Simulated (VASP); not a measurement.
Set up this calculation in VASP 6.6.1, as the native input.

| Property | Result |
| --- | --- |
| Task | single point |
| Functional | r2SCAN |
| Potentials or basis | VASP PAW PBE potentials, release 64 (Cd_sv_GW, O) |
| Cutoff | 770 eV |
| k mesh | 6 × 6 × 6 |
| Occupations | methfessel-paxton, width 0.001 eV |
| Spin | no spin polarisation |
| Dipole correction | no |
| Further INCAR settings | ALGO = Normal; EDIFF = 1e-06; NBANDS = 20 |

The system is CdO.

```
Cd O
1.0
     0.00000    2.35300    2.35300
     2.35300    0.00000    2.35300
     2.35300    2.35300    0.00000
Cd O
1 1
Direct
  0.00000 0.00000 0.00000
  0.50000 0.50000 0.50000
```

One way to write it, as run:

POSCAR

```
CdO
1.0
    0.0000000000      2.3530040401      2.3530040401
    2.3530040401      0.0000000000      2.3530040401
    2.3530040401      2.3530040401      0.0000000000
Cd O
1 1
Direct
    0.0000000000      0.0000000000      0.0000000000
    0.5000000000      0.5000000000      0.5000000000
```

INCAR.step1

```
SYSTEM = CdO
  ALGO = Normal
  EDIFF = 1E-5
  ENCUT = 770
  GGA = PE
  GGA_COMPAT = .FALSE.
  ISMEAR = 1
  LASPH = .TRUE.
  LCHARG = .FALSE.
  LREAL = .FALSE.
  LWAVE = .TRUE.
  NBANDS = 20
  NELM = 120
  PREC = Accurate
  SIGMA = 0.001
```

INCAR.step2

```
SYSTEM = CdO
  ALGO = Normal
  EDIFF = 1E-6
  ENCUT = 770
  GGA_COMPAT = .FALSE.
  ISIF = 2
  ISMEAR = 1
  ISTART = 1
  LASPH = .TRUE.
  LCHARG = .FALSE.
  LMIXTAU = .TRUE.
  LREAL = .FALSE.
  LWAVE = .FALSE.
  METAGGA = R2SCAN
  NBANDS = 20
  NELM = 120
  PREC = Accurate
  SIGMA = 0.001
```

KPOINTS

```
k-points
0
G
  6 6 6
  0 0 0
```

Potentials or basis: VASP PAW PBE potentials, release 64 (Cd_sv_GW, O).

Run with:

```console
$ cat potpaw_PBE.64/Cd_sv_GW/POTCAR potpaw_PBE.64/O/POTCAR > POTCAR
$ cp INCAR.step1 INCAR
$ mpirun -np 1 vasp_std > vasp.out
$ cp INCAR.step2 INCAR
$ mpirun -np 1 vasp_std > vasp.out
```

Results of the run:

The pressure is -0.4 GPa and the band gap on the k mesh is 0.10 eV (least direct gap 1.46 eV).

Caveat: semilocal functionals underestimate gaps, and a narrow one can read as zero; the PAW data sets were made with another functional, which shifts forces and pressure a little.

Wall time 2.8 min on 1 thread of Intel(R) Xeon(R) Platinum 8259CL CPU @ 2.50GHz (Skylake/Cascade Lake), with other jobs on the host, peak memory 0.18 GiB.
